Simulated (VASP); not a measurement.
YN: single point with PBE

YN:

```xyz
2
Lattice="0.0000 2.6480 2.6480 2.6480 0.0000 2.6480 2.6480 2.6480 0.0000" Properties=species:S:1:pos:R:3 pbc="T T T"
Y     0.0000    0.0000    0.0000
N     1.3240    1.3240    1.3240
```

* Program: VASP 6.6.1
* Task: single point
* Functional: PBE
* Potentials or basis: VASP PAW PBE potentials, release 64 (Y_sv, N)
* Cutoff: 600 eV
* k mesh: 9 × 9 × 9
* Occupations: gaussian, width 0.014 eV
* Spin: no spin polarisation
* Dipole correction: no
* Further INCAR settings: ALGO = Normal; EDIFF = 1e-06; NBANDS = 15

| Property | Result |
| --- | --- |
| Pressure | -1.3 GPa |
| Band gap on the k mesh | 2.08 eV, indirect (least direct gap 2.32 eV) |

Levels at points of the mesh, in eV from the valence-band top:
| k point | band 6 | band 7 | band 8 | band 9 | band 10 | band 11 |
| --- | --- | --- | --- | --- | --- | --- |
| (0.00, 0.00, 0.00) | -1.44 | -1.44 | -1.44 | 2.08 | 5.47 | 5.47 |

It took 33 s on 1 thread of Intel(R) Xeon(R) Platinum 8259CL CPU @ 2.50GHz (Skylake/Cascade Lake) (shared host), peak memory 0.2 GiB.

A k mesh can miss the band edges. Expect the measured gap to be larger: semilocal functionals such as PBE lack the derivative discontinuity.
